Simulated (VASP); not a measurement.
# Sn (Fd-3m) in VASP: a series of runs

Runs on Sn. Level: LDA. Tasks: single point.

All numbers are computed with VASP 6.6.1; they aren't measurements. Logs are shortened: lines on timing, memory, paths and dates and some standing lists are left out, and cuts for length are marked.

### Step 1. The cell of the first run

The structure is cubic, space group Fd-3m (No. 227). Conventional cell: a = 6.476 Å, b = 6.476 Å, c = 6.476 Å, α = 90.00°, β = 90.00°, γ = 90.00°. Within 3.7 Å of Sn (site symmetry -43m) lie 4 Sn at 2.80 Å.

This isn't the form of Sn at room conditions, which is tetragonal (white tin).

### Step 2. Single point, LDA

Contents of INCAR:

```
PREC = Accurate ; ENCUT = 500
EDIFF = 1E-6 ; ISMEAR = -1
SIGMA = 0.1 ; LREAL = F
LASPH = T ; NELM = 120
ALGO = Normal ; ISIF = 2
LWAVE = F ; LCHARG = F
GGA = CA ; NBANDS = 21
GGA_COMPAT = F
```

Contents of KPOINTS:

```
Automatic mesh
0
Gamma
  10 10 10
```

Contents of POSCAR:

```
Sn
1.0
    0.0000000000      3.2377673263      3.2377673263
    3.2377673263      0.0000000000      3.2377673263
    3.2377673263      3.2377673263      0.0000000000
Sn
2
Direct
    0.5000000000      0.5000000000      0.5000000000
    0.7500000000      0.7500000000      0.7500000000
```

Potentials or basis: VASP PAW LDA potentials, release 64 (Sn_d).

Run with:

```sh
$ cat potpaw_LDA.64/Sn_d/POTCAR > POTCAR
$ mpirun -np 1 vasp_std > vasp.out
```

OUTCAR:

```text
PREC = Accurate
   ENCUT = 500
   EDIFF = 1E-6
   ISMEAR = -1
   LREAL = F
   LASPH = T
   NELM = 120
   ISIF = 2
   GGA = CA

 ion  position               nearest neighbor table
   1  0.500  0.500  0.500-   2 2.80   2 2.80   2 2.80   2 2.80
   2  0.750  0.750  0.750-   1 2.80   1 2.80   1 2.80   1 2.80

  LATTYP: Found a face centered cubic cell.
 ALAT       =     6.4755346526

  Lattice vectors:

 A1 = (   0.0000000000,   3.2377673263,   3.2377673263)
 A2 = (   3.2377673263,   0.0000000000,   3.2377673263)
 A3 = (   3.2377673263,   3.2377673263,   0.0000000000)

Analysis of symmetry for initial positions (statically):
=====================================================================
 Subroutine PRICEL returns:
 Original cell was already a primitive cell.

 Routine SETGRP: Setting up the symmetry group for a
 face centered cubic supercell.

 Subroutine GETGRP returns: Found 48 space group operations
 (whereof 24 operations were pure point group operations)
 out of a pool of 48 trial point group operations.

The static configuration has the point symmetry T_d .
 The point group associated with its full space group is O_h .

Analysis of symmetry for dynamics (positions and initial velocities):
=====================================================================
 Subroutine PRICEL returns:
 Original cell was already a primitive cell.

 Routine SETGRP: Setting up the symmetry group for a
 face centered cubic supercell.

 Subroutine GETGRP returns: Found 48 space group operations
 (whereof 24 operations were pure point group operations)
 out of a pool of 48 trial point group operations.

The dynamic configuration has the point symmetry T_d .
 The point group associated with its full space group is O_h .

 Subroutine INISYM returns: Found 48 space group operations
 (whereof 24 operations are pure point group operations),
 and found     1 'primitive' translations

----------------------------------------------------------------------------------------

                                     Primitive cell

  volume of cell :      67.8839

  direct lattice vectors                    reciprocal lattice vectors
     0.000000000  3.237767326  3.237767326    -0.154427403  0.154427403  0.154427403
     3.237767326  0.000000000  3.237767326     0.154427403 -0.154427403  0.154427403
     3.237767326  3.237767326  0.000000000     0.154427403  0.154427403 -0.154427403

  length of vectors
     4.578894465  4.578894465  4.578894465     0.267476108  0.267476108  0.267476108

  position of ions in fractional coordinates (direct lattice)
     0.500000000  0.500000000  0.500000000
     0.750000000  0.750000000  0.750000000

  ion indices of the primitive-cell ions
   primitive index   ion index
                 1           1
                 2           2

----------------------------------------------------------------------------------------

 KPOINTS: Automatic mesh

Automatic generation of k-mesh.
 Grid dimensions read from file:
 generate k-points for:   10   10   10

 Generating k-lattice:

  Cartesian coordinates                     Fractional coordinates (reciprocal lattice)
    -0.015442740  0.015442740  0.015442740     0.100000000  0.000000000  0.000000000
     0.015442740 -0.015442740  0.015442740     0.000000000  0.100000000  0.000000000
     0.015442740  0.015442740 -0.015442740     0.000000000  0.000000000  0.100000000

  Length of vectors
     0.026747611  0.026747611  0.026747611

  Shift w.r.t. Gamma in fractional coordinates (k-lattice)
     0.000000000  0.000000000  0.000000000

 Subroutine IBZKPT returns following result:
 ===========================================

 Found     47 irreducible k-points:

 Following reciprocal coordinates:
            Coordinates               Weight
  0.000000  0.000000  0.000000      1.000000
  0.100000  0.000000  0.000000      8.000000
  0.200000  0.000000  0.000000      8.000000
  0.300000  0.000000  0.000000      8.000000
  0.400000  0.000000  0.000000      8.000000
  0.500000  0.000000  0.000000      4.000000
[... 16 lines left out ...]
  0.300000  0.300000  0.000000      6.000000
  0.400000  0.300000  0.000000     24.000000
 [... further k-points ...]
   k-points           NKPTS =     47   k-points in BZ     NKDIM =     47   number of bands    NBANDS=     21
   number of dos      NEDOS =    301   number of ions     NIONS =      2
   total plane-waves  NPLWV =  46656
   dimension x,y,z NGX =    36 NGY =   36 NGZ =   36
   dimension x,y,z NGXF=    72 NGYF=   72 NGZF=   72
   ions per type =               2
   NGX,Y,Z   is equivalent  to a cutoff of  13.07, 13.07, 13.07 a.u.
   NGXF,Y,Z  is equivalent  to a cutoff of  26.14, 26.14, 26.14 a.u.
 SYSTEM =  unknown system
   PREC   = accura    normal or accurate (medium, high low for compatibility)
   ISTART =      0    job   : 0-new  1-cont  2-samecut
   ICHARG =      2    charge: 1-file 2-atom 10-const
   ISPIN  =      1    spin polarized calculation?
   LNONCOLLINEAR =      F non collinear calculations
   LSORBIT =      F    spin-orbit coupling
   LASPH  =      T    aspherical Exc in radial PAW
   ENCUT  =  500.0 eV  36.75 Ry    6.06 a.u.   8.35  8.35  8.35*2*pi/ulx,y,z
   NELM   =    120;   NELMIN=  2; NELMDL= -5     # of ELM steps
   EDIFF  = 0.1E-05   stopping-criterion for ELM
   LREAL  =      F    real-space projection
   EDIFFG = 0.1E-04   stopping-criterion for IOM
   NSW    =      0    number of steps for IOM
   IBRION =     -1    ionic relax: 0-MD 1-quasi-New 2-CG
   NFREE  =      0    steps in history (QN), initial steepest desc. (CG)
   ISIF   =      2    stress and relaxation
   ISYM   =      2    0-nonsym 1-usesym 2-fastsym
   POTIM  = 0.5000    time-step for ionic-motion
   TEBEG  =    0.0;   TEEND  =   0.0 temperature during run
   PSTRESS=    0.0 pullay stress
   NELECT =      28.0000    total number of electrons
   NUPDOWN=      -1.0000    fix difference up-down
   EMIN   =  10.00;   EMAX   =-10.00  energy-range for DOS
   EFERMI =   0.00;   METHOD = LEGACY
   ISMEAR =    -1;   SIGMA  =   0.10  broadening in eV -4-tet -1-fermi 0-gaus
   EFERMI_NEDOS =   21; number of points for ismear=-14 and -15
   IALGO  =     38    algorithm
   IMIX   =      4    mixing-type and parameters
     AMIX     =   0.40;   BMIX     =  1.00
     AMIX_MAG =   1.60;   BMIX_MAG =  1.00
  volume/ion in A,a.u.               =      33.94       229.05
  Fermi-wavevector in a.u.,A,eV,Ry     =   1.218630  2.302877 20.205456  1.485059
  Thomas-Fermi vector in A             =   2.353910
   LORBIT       =      0    0 simple, 1 ext, 2 COOP (PROOUT), +10 PAW based schemes
   GGA     = CA    functional components
   LHFCALC =     F    Hartree Fock is set to
   AEXX    =    0.0000 exact exchange contribution
   IVDW    =     0    specifies the selected vdW correction
   LEPSILON=     F    determine dielectric tensor
   LRPA    =     F    only Hartree local field effects (RPA)
 non-spin polarized calculation
  energy-cutoff  :      500.00
  volume of cell :       67.88
 maximum number of plane-waves:      1759
 NGX is ok and might be reduce to    36

 number of electron      28.0000006 magnetization

 Free energy of the ion-electron system (eV)
  ---------------------------------------------------
  ext. energy  EPLUGINS =         0.00000000
  ---------------------------------------------------
  free energy    TOTEN  =        -8.94377765 eV

  energy without entropy =       -8.93706363  energy(sigma->0) =       -8.94042064

 E-fermi :   5.4275     XC(G=0):  -9.2227

 val. band max:        5.4105533344   @ k =   0.4000   0.0000   0.0000
 cond. band min:       5.5210647646   @ k =   0.0000   0.0000   0.0000
 fundamental gap:      0.1105114302
 Fermi energy:         5.4275476551

 k-point     1 :       0.0000    0.0000    0.0000
  band No.  band energies     occupation
      1     -16.1917      2.00000
      2     -16.1917      2.00000
      3     -16.1917      2.00000
      4     -16.1292      2.00000
      5     -16.1292      2.00000
      6     -15.8116      2.00000
[... 13 lines left out ...]
     20      13.4913      0.00000
     21      13.4914      0.00000

 k-point     2 :       0.1000    0.0000    0.0000
  band No.  band energies     occupation
      1     -16.1994      2.00000
      2     -16.1994      2.00000
      3     -16.1892      2.00000
      4     -16.1184      2.00000
      5     -16.1184      2.00000
      6     -15.8285      2.00000
[... 13 lines left out ...]
     20      12.7068      0.00000
     21      12.7068      0.00000

 k-point     3 :       0.2000    0.0000    0.0000
  band No.  band energies     occupation
      1     -16.2124      2.00000
      2     -16.2124      2.00000
      3     -16.1825      2.00000
      4     -16.0980      2.00000
      5     -16.0980      2.00000
      6     -15.8480      2.00000
[... 13 lines left out ...]
     20      12.2995      0.00000
     21      12.2995      0.00000

 k-point     4 :       0.3000    0.0000    0.0000
  band No.  band energies     occupation
      1     -16.2222      2.00000
      2     -16.2222      2.00000
      3     -16.1740      2.00000
      4     -16.0803      2.00000
      5     -16.0803      2.00000
      6     -15.8624      2.00000
[... 13 lines left out ...]
     20      12.5532      0.00000
     21      12.5532      0.00000

 k-point     5 :       0.4000    0.0000    0.0000
  band No.  band energies     occupation
      1     -16.2273      2.00000
      2     -16.2273      2.00000
      3     -16.1669      2.00000
      4     -16.0699      2.00000
      5     -16.0699      2.00000
      6     -15.8699      2.00000
[... 13 lines left out ...]
     20      13.4162      0.00000
     21      13.4162      0.00000
[... 382 lines left out ...]
     20      12.8915      0.00000
     21      14.3438      0.00000

 k-point    22 :      -0.2000    0.2000    0.0000
  band No.  band energies     occupation
      1     -16.2354      2.00000
      2     -16.2339      2.00000
      3     -16.1505      2.00000
      4     -16.0815      2.00000
      5     -16.0497      2.00000
      6     -15.8979      2.00000
[... 13 lines left out ...]
     20      13.1382      0.00000
     21      13.7218      0.00000

 k-point    23 :       0.3000    0.3000    0.0000
  band No.  band energies     occupation
      1     -16.2279      2.00000
      2     -16.2279      2.00000
      3     -16.1854      2.00000
      4     -16.0602      2.00000
      5     -16.0007      2.00000
      6     -15.9781      2.00000
[... 13 lines left out ...]
     20      14.1855      0.00000
     21      14.4917      0.00000

 k-point    24 :       0.4000    0.3000    0.0000
  band No.  band energies     occupation
      1     -16.2422      2.00000
      2     -16.2350      2.00000
      3     -16.1613      2.00000
      4     -16.0381      2.00000
      5     -16.0047      2.00000
      6     -15.9751      2.00000
[... 13 lines left out ...]
     20      14.6431      0.00000
     21      14.9384      0.00000

 [... further k-points ...]

------------------------ aborting loop because EDIFF is reached ----------------------------------------

  FORCE on cell =-STRESS in cart. coord.  units (eV):
  Direction    XX          YY          ZZ          XY          YZ          ZX
  --------------------------------------------------------------------------------------
  -------------------------------------------------------------------------------------
  Total        0.0031843      0.0031843      0.0031843     -0.0000000      0.0000000      0.0000000
  in kB        0.0751551      0.0751551      0.0751551     -0.0000000      0.0000000      0.0000000
  external PRESSURE =       0.0751551 kB  Pullay stress =       0.0000000 kB

 VOLUME and BASIS-vectors are now :
 -----------------------------------------------------------------------------
  energy-cutoff  :      500.00
  volume of cell :       67.88
      direct lattice vectors                 reciprocal lattice vectors
     0.000000000  3.237767326  3.237767326    -0.154427403  0.154427403  0.154427403
     3.237767326  0.000000000  3.237767326     0.154427403 -0.154427403  0.154427403
     3.237767326  3.237767326  0.000000000     0.154427403  0.154427403 -0.154427403

 POSITION                                       TOTAL-FORCE (eV/Angst)
 -----------------------------------------------------------------------------------
      3.23777      3.23777      3.23777         0.000000      0.000000      0.000000
      4.85665      4.85665      4.85665        -0.000000     -0.000000     -0.000000
 -----------------------------------------------------------------------------------
    total drift:                                0.000000      0.000000      0.000000

  FREE ENERGIE OF THE ION-ELECTRON SYSTEM (eV)
  ---------------------------------------------------
  free  energy   TOTEN  =        -8.9437776466 eV

  energy  without entropy=       -8.9370636252  energy(sigma->0) =       -8.94042064
```

It took 41 s on 1 thread of Intel Xeon 8481C, shared host; peak memory 0.19 GiB.

What came out:

```yaml
Free_energy: -8.9438 eV
Pressure: 0.0 GPa
Band_gap_on_the_k_mesh: zero (bands 14 and 15 overlap by 0.17 eV)
```

Levels at points of the mesh, in eV from the Fermi level:
```tsv
k point	band 11	band 12	band 13	band 14	band 15	band 16	band 17	band 18
(0.00, 0.00, 0.00)	-10.68	-0.74	0.09	0.09	0.09	2.16	2.16	2.16
(0.50, 0.00, 0.00)	-9.05	-6.35	-1.12	-1.12	-0.08	3.23	3.23	5.53
(0.50, 0.50, 0.00)	-7.57	-7.57	-2.48	-2.48	0.76	0.76	7.70	7.70
```

Caveat: spin-orbit coupling is left out, which moves the levels of the heavy elements.

(Part 1 of 2 ends here.)

The gap in the log of VASP goes by the Fermi energy; the results here count the filled bands.